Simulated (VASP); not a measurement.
Input of a VASP 6.6.1 run:

File INCAR:

```
SYSTEM = Zr12H
PREC = Accurate
ENCUT = 520
EDIFF = 1E-7
ISMEAR = 0
SIGMA = 0.1
LREAL = .FALSE.
LASPH = .TRUE.
NELM = 80
ALGO = Normal
ISIF = 2
LWAVE = .FALSE.
LCHARG = .FALSE.
GGA = PE
NBANDS = 84
```

File KPOINTS:

```
regular mesh
0
G
  3 2 3
  0 0 0
```

POSCAR

```
Zr12H
1.0
    6.4600000000      0.0000000000      0.0000000000
   -4.8450000000      8.3917860000      0.0000000000
    0.0000000000      0.0000000000      5.1453900000
Zr H
12 1
Direct
    0.0031581851     -0.0021533586      0.0042485449
    0.1729788996      0.2245796555      0.5065200112
    0.0031136492      0.3382452796      0.0027960250
    0.1685669679      0.5576619869      0.5025583905
    0.0018540502      0.6687054523     -0.0023556521
    0.1643277828      0.8868559039      0.4997513468
    0.4939835377     -0.0018470204     -0.0052868819
    0.6637699677      0.2248320547      0.4966293676
    0.5027008143      0.3358629704      0.0013801969
    0.6650635056      0.5540244762      0.5031077604
    0.4983084073      0.6650456846     -0.0022035029
    0.6638604389      0.8844392612      0.4977573026
    0.8331838637      0.1113060436      0.2502468410
```

Potentials or basis: VASP PAW PBE potentials, release 64 (Zr_sv, H).

The run is started by

```sh
$ cat potpaw_PBE.64/Zr_sv/POTCAR potpaw_PBE.64/H/POTCAR > POTCAR
$ mpirun -np 1 vasp_std > vasp.out
```

Q: Predict the pressure.

A: 1.4 GPa.

Q: Predict the band gap on the k mesh.

A: Zero (an odd number of electrons rules out a gap without spin polarisation).

Stress tensor (GPa, compression positive):
```
1.34 0.10 0.04
0.10 1.53 0.08
0.04 0.08 1.47
```

Caveat: the k points lie up to 0.41 Å⁻¹ apart, too coarse for converged energies and pressures of a metal.

Timing: the PBE single point behind this (13 atoms in its input) took 8.9 min on one MPI rank of Intel Xeon Platinum 8375C (Ice Lake). The host was shared with other jobs.
